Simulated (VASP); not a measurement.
Wanted: the native input for a VASP 6.6.1 run.

```yaml
Task: single point
Functional: PBE
Dispersion: D3(BJ)
Potentials_or_basis: VASP PAW PBE potentials, release 64 (Mo_sv)
Cutoff: 400 eV
k_mesh: 12 × 12 × 1
Occupations: methfessel-paxton, width 0.1 eV
Spin: no spin polarisation
Dipole_correction: yes
Further_INCAR_settings: ALGO = Normal; EDIFF = 1e-06; NBANDS = 36; NELMDL = -8
```

The structure of Mo lies in POSCAR:

```
Mo
1.0
    3.0636050654      0.0000000000      0.0000000000
    0.0000000000      3.0636050654      0.0000000000
    0.0000000000      0.0000000000     25.6574416571
Mo
4
Direct
    0.0000000000      0.0000000000      0.5671472826
    0.5000000000      0.5000000000      0.6248450872
    1.0000000000      0.0000000000      0.6911994239
    0.5000000000      0.5000000000      0.7476431870
```

These files were run (other wordings do the same):

INCAR

```
SYSTEM = Mo
ALGO = Normal
DIPOL = 0.5 0.5 0.658
EDIFF = 1E-6
ENCUT = 400
GGA = PE
GGA_COMPAT = .FALSE.
IDIPOL = 3
ISIF = 2
ISMEAR = 1
IVDW = 12
LASPH = .TRUE.
LCHARG = .TRUE.
LDIPOL = .TRUE.
LELF = .TRUE.
LREAL = .FALSE.
LVACPOTAV = .TRUE.
LVHAR = .TRUE.
LWAVE = .FALSE.
NBANDS = 36
NELM = 120
NELMDL = -8
PREC = Accurate
SIGMA = 0.1
```

KPOINTS

```
k-points
0
G
  12 12 1
  0 0 0
```

Potentials or basis: VASP PAW PBE potentials, release 64 (Mo_sv).

The run is started by

```console
$ cat potpaw_PBE.64/Mo_sv/POTCAR > POTCAR
$ mpirun -np 1 vasp_std > vasp.out
```

Results of the run:

```yaml
Largest_force: 0.455 eV/Å
Band_gap_on_the_k_mesh: zero (bands 28 and 29 overlap by 2.18 eV)
Dispersion_energy_per_atom: -0.473 eV
```

Wall time 6.1 min on 1 thread of Intel Xeon 8481C, on a shared host, peak memory 0.32 GiB.
